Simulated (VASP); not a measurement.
# Si2W in VASP: single point with PBE

Aim: the single point of Si2W with PBE.

Program: VASP 6.6.1. These are calculated values, not measurements. Logs are shortened: lines on timing, memory, paths and dates and some standing lists are left out, and cuts for length are marked.

## (1) The cell of the first run

The cell holds a slab with vacuum, 12 atoms: a = 3.229 Å, b = 4.548 Å, c = 25.960 Å, α = 90.00°, β = 90.00°, γ = 110.79°.

## (2) Single point, PBE

INCAR reads:

```
PREC = Accurate
ENCUT = 520
EDIFF = 1E-7
ISMEAR = 0
SIGMA = 0.1
LREAL = F
LASPH = T
NELM = 60
ALGO = Normal
ISIF = 2
LWAVE = F
LCHARG = T
LDIPOL = T
IDIPOL = 3
DIPOL = 0.5 0.5 0.500
GGA = PE
LELF = T
LVHAR = T
LVACPOTAV = T
NBANDS = 56
ISYM = 0
```

KPOINTS reads:

```
regular mesh
0
Gamma
  11 8 1
```

POSCAR reads:

```
Si2W
1.0
    3.2289953186      0.0000000000      0.0000000000
   -1.6144976593      4.2518641777      0.0000000000
    0.0000000000      0.0000000000     25.9603147269
Si W
8 4
Direct
    0.4415343575      0.8830292583      0.2927221327
    0.8616772488      0.7235325137      0.3640155602
    0.5756316809      0.1512118346      0.4033864343
    0.0033008225      0.0065546590      0.4805946703
    0.7176169334      0.4352812834      0.5194053449
    0.1452874157      0.2906268330      0.5966136253
    0.8592401301      0.7183020229      0.6359845403
    0.2793836735      0.5588065200      0.7072778274
    0.1511740543      0.3024471734      0.3305026765
    0.2897664548      0.5795565874      0.4432309299
    0.4311513976      0.8622784632      0.5567689252
    0.5697459105      0.1393930104      0.6694973330
```

Potentials or basis: VASP PAW PBE potentials, release 64 (Si, W_sv).

The run is started by

```bash
$ cat potpaw_PBE.64/Si/POTCAR potpaw_PBE.64/W_sv/POTCAR > POTCAR
$ mpirun -np 1 vasp_std > vasp.out
```

OUTCAR:

```text
PREC = Accurate
   ENCUT = 520
   EDIFF = 1E-7
   ISMEAR = 0
   LREAL = F
   LASPH = T
   NELM = 60
   ISIF = 2
   GGA = PE
   ISYM = 0

 ion  position               nearest neighbor table
   1  0.442  0.883  0.293-   2 2.55   2 2.55   9 2.60   9 2.60   9 2.66   3 3.09
   2  0.862  0.724  0.364-   1 2.55   1 2.55   9 2.56   9 2.56   9 2.61   3 2.64   3 2.64   3 2.64
                            10 2.69  10 2.69
   3  0.576  0.151  0.403-   9 2.57   9 2.57   2 2.64   2 2.64   2 2.64  10 2.64  10 2.64  10 2.64
                             4 2.65   4 2.65   1 3.09
   4  0.003  0.007  0.481-  10 2.62  10 2.62  10 2.62  11 2.63  11 2.63   5 2.63   5 2.64   5 2.64
                             3 2.65   3 2.65
   5  0.718  0.435  0.519-  11 2.62  11 2.62  11 2.62  10 2.63  10 2.63   4 2.63   4 2.64   4 2.64
                             6 2.65   6 2.65
   6  0.145  0.291  0.597-  12 2.57  12 2.57   7 2.64   7 2.64   7 2.64  11 2.64  11 2.64  11 2.64
                             5 2.65   5 2.65   8 3.09
   7  0.859  0.718  0.636-   8 2.55   8 2.55  12 2.56  12 2.56  12 2.61   6 2.64   6 2.64   6 2.64
                            11 2.69  11 2.69
   8  0.279  0.559  0.707-   7 2.55   7 2.55  12 2.60  12 2.60  12 2.66   6 3.09
   9  0.151  0.302  0.331-   2 2.56   2 2.56   3 2.57   3 2.57   1 2.60   1 2.60   2 2.61   1 2.66
                            10 3.15
  10  0.290  0.580  0.443-   4 2.62   4 2.62   4 2.62   5 2.63   5 2.63   3 2.64   3 2.64   3 2.64
                             2 2.69   2 2.69   9 3.15  11 3.18
  11  0.431  0.862  0.557-   5 2.62   5 2.62   5 2.62   4 2.63   4 2.63   6 2.64   6 2.64   6 2.64
                             7 2.69   7 2.69  12 3.15  10 3.18
  12  0.570  0.139  0.669-   7 2.56   7 2.56   6 2.57   6 2.57   8 2.60   8 2.60   7 2.61   8 2.66
                            11 3.15

IMPORTANT INFORMATION: All symmetrisations will be switched off!
NOSYMM: (Re-)initialisation of all symmetry stuff for point group C_1.

----------------------------------------------------------------------------------------

                                     Primitive cell

  volume of cell :     356.4156

  direct lattice vectors                    reciprocal lattice vectors
     3.228995319  0.000000000  0.000000000     0.309693853  0.117595478  0.000000000
    -1.614497659  4.251864178  0.000000000     0.000000000  0.235190956  0.000000000
     0.000000000  0.000000000 25.960314727     0.000000000  0.000000000  0.038520334

  length of vectors
     3.228995319  4.548071204 25.960314727     0.331268741  0.235190956  0.038520334

  position of ions in fractional coordinates (direct lattice)
     0.441534357  0.883029258  0.292722133
     0.861677249  0.723532514  0.364015560
     0.575631681  0.151211835  0.403386434
[... 140 lines left out ...]
  Fermi-wavevector in a.u.,A,eV,Ry     =   1.027031  1.940807 14.351320  1.054792
  Thomas-Fermi vector in A             =   2.160955
   LORBIT       =      0    0 simple, 1 ext, 2 COOP (PROOUT), +10 PAW based schemes
   GGA     = PE    functional components
   LHFCALC =     F    Hartree Fock is set to
   AEXX    =    0.0000 exact exchange contribution
   IVDW    =     0    specifies the selected vdW correction
   LEPSILON=     F    determine dielectric tensor
   LRPA    =     F    only Hartree local field effects (RPA)
 non-spin polarized calculation
 Gauss-broadening in eV      SIGMA  =   0.10
  energy-cutoff  :      520.00
  volume of cell :      356.42
 maximum number of plane-waves:      9664
   NGX = 13   NGY = 17   NGZ = 97

 dipolmoment           0.000000      0.000000     -0.000007 electrons x Angstroem

 number of electron      88.0000004 magnetization

 dipolmoment           0.000000      0.000000      0.000001 electrons x Angstroem

 Free energy of the ion-electron system (eV)
  ---------------------------------------------------
  ext. energy  EPLUGINS =         0.00000000
  ---------------------------------------------------
  free energy    TOTEN  =       -95.64045211 eV

  energy without entropy =      -95.60727767  energy(sigma->0) =      -95.62386489

 E-fermi :   2.4898     XC(G=0):  -6.5490

 val. band max:        2.4825464811   @ k =   0.0909   0.3750   0.0000
 cond. band min:       2.4932737343   @ k =   0.1818   0.1250   0.0000
 fundamental gap:      0.0107272532
 Fermi energy:         2.4898056544

 k-point     1 :       0.0000    0.0000    0.0000
  band No.  band energies     occupation
      1     -71.1015      2.00000
      2     -71.0972      2.00000
      3     -70.9694      2.00000
      4     -70.9694      2.00000
      5     -35.4958      2.00000
      6     -35.3979      2.00000
[... 1405 lines left out ...]
     55       6.1102      0.00000
     56       6.1861      0.00000

 [... further k-points ...]

------------------------ aborting loop because EDIFF is reached ----------------------------------------

  FORCE on cell =-STRESS in cart. coord.  units (eV):
  Direction    XX          YY          ZZ          XY          YZ          ZX
  --------------------------------------------------------------------------------------
  -------------------------------------------------------------------------------------
  Total       -3.1939499     -1.8227491      0.0236894     -0.0078474      0.0067570      0.0017285
  in kB      -14.3576025     -8.1937126      0.1064898     -0.0352762      0.0303743      0.0077698
  external PRESSURE =      -7.4816084 kB  Pullay stress =       0.0000000 kB

 VOLUME and BASIS-vectors are now :
 -----------------------------------------------------------------------------
  energy-cutoff  :      520.00
  volume of cell :      356.42
      direct lattice vectors                 reciprocal lattice vectors
     3.228995319  0.000000000  0.000000000     0.309693853  0.117595478  0.000000000
    -1.614497659  4.251864178  0.000000000     0.000000000  0.235190956  0.000000000
     0.000000000  0.000000000 25.960314727     0.000000000  0.000000000  0.038520334

 POSITION                                       TOTAL-FORCE (eV/Angst)
 -----------------------------------------------------------------------------------
      0.00006      3.75452      7.59916        -0.000318      0.001763      0.004635
      1.61421      3.07636      9.44996        -0.000638      0.009700     -0.016151
      1.61458      0.64293     10.47204         0.000211     -0.009520      0.010111
      0.00008      0.02787     12.47639         0.000342     -0.003138      0.005711
      1.61442      1.85076     13.48393        -0.000337      0.003093     -0.005740
     -0.00008      1.23571     15.48828        -0.000155      0.009415     -0.010124
      1.61479      3.05412     16.51036         0.000618     -0.009445      0.016111
     -0.00006      2.37597     18.36115         0.000299     -0.001686     -0.004595
     -0.00016      1.28596      8.57995         0.000645     -0.003414     -0.010661
     -0.00004      2.46420     11.50641        -0.000080     -0.003986      0.004589
      0.00004      3.66629     14.45390        -0.000163      0.004011     -0.004464
      1.61466      0.59268     17.38036        -0.000424      0.003207      0.010579
 -----------------------------------------------------------------------------------
    total drift:                               -0.000094     -0.000021      0.000082

  FREE ENERGIE OF THE ION-ELECTRON SYSTEM (eV)
  ---------------------------------------------------
  free  energy   TOTEN  =       -95.6404521077 eV

  energy  without entropy=      -95.6072776705  energy(sigma->0) =      -95.62386489

 vacuum level on the upper side and lower side of the slab         7.520         7.520
```

stdout:

```text
POSCAR found type information on POSCAR SiW
 POSCAR found :  2 types and      12 ions
 scaLAPACK will be used
 LDA part: xc-table for (Slater+PW92), standard interpolation
 -----------------------------------------------------------------------------
[... 33 lines left out ...]
|     Did not find any points to average over, which means that no vacuum     |
|     field-free region was found. Please increase the size of  your cell     |
|     in the dimension of the dipole correction to obtain accurate            |
|     workfunction values.                                                    |
|                                                                             |
 -----------------------------------------------------------------------------
```

Wall time 33 min (1 thread of AMD EPYC 9R14 (Zen 4), shared host); peak memory 0.79 GiB.

What came out:

```yaml
Free_energy: -95.6405 eV
Largest_force: 0.019 eV/Å
Band_gap_on_the_k_mesh: zero (bands 44 and 45 overlap by 0.87 eV)
```

Forces in eV/Å, atoms in the order of the input:
```
Si   0.000  0.002  0.005
Si  -0.001  0.010 -0.016
Si   0.000 -0.010  0.010
Si   0.000 -0.003  0.006
Si   0.000  0.003 -0.006
Si   0.000  0.009 -0.010
Si   0.001 -0.009  0.016
Si   0.000 -0.002 -0.005
W    0.001 -0.003 -0.011
W    0.000 -0.004  0.005
W    0.000  0.004 -0.004
W    0.000  0.003  0.011
```

Caveat: spin-orbit coupling is left out, which moves the levels of the heavy elements.
